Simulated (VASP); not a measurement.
A run of VASP 6.6.1:

Contents of INCAR:

```
PREC = Accurate
ENCUT = 600
EDIFF = 1E-7
ISMEAR = 0
SIGMA = 0.1
LREAL = F
LASPH = T
NELM = 120
ALGO = Normal
ISIF = 3
LWAVE = F
LCHARG = F
GGA = PE
IBRION = 2
NSW = 100
EDIFFG = -0.002
GGA_COMPAT = F
NELMIN = 4
```

KPOINTS

```
regular mesh
0
Gamma
  18 18 18
```

Contents of POSCAR:

```
CoO
1.0
    0.0000000000      2.0507670440      2.0507670440
    2.0507670440      0.0000000000      2.0507670440
    2.0507670440      2.0507670440      0.0000000000
Co O
1 1
Direct
    0.0000000000      0.0000000000      0.0000000000
    0.5000000000      0.5000000000      0.5000000000
```

Potentials or basis: VASP PAW PBE potentials, release 64 (Co, O).

Command:

```console
$ cat potpaw_PBE.64/Co/POTCAR potpaw_PBE.64/O/POTCAR > POTCAR
$ mpirun -np 1 vasp_std > vasp.out
```

Hardware: 1 thread of Intel Xeon 8481C, on a shared host.

**Question.** How long does it take, and how much memory?

**Answer.** It took 100 s on 1 thread of Intel Xeon 8481C, with other jobs on the host, peak memory 0.18 GiB. Counts: scf iterations 27, k points 195, ion steps 3.
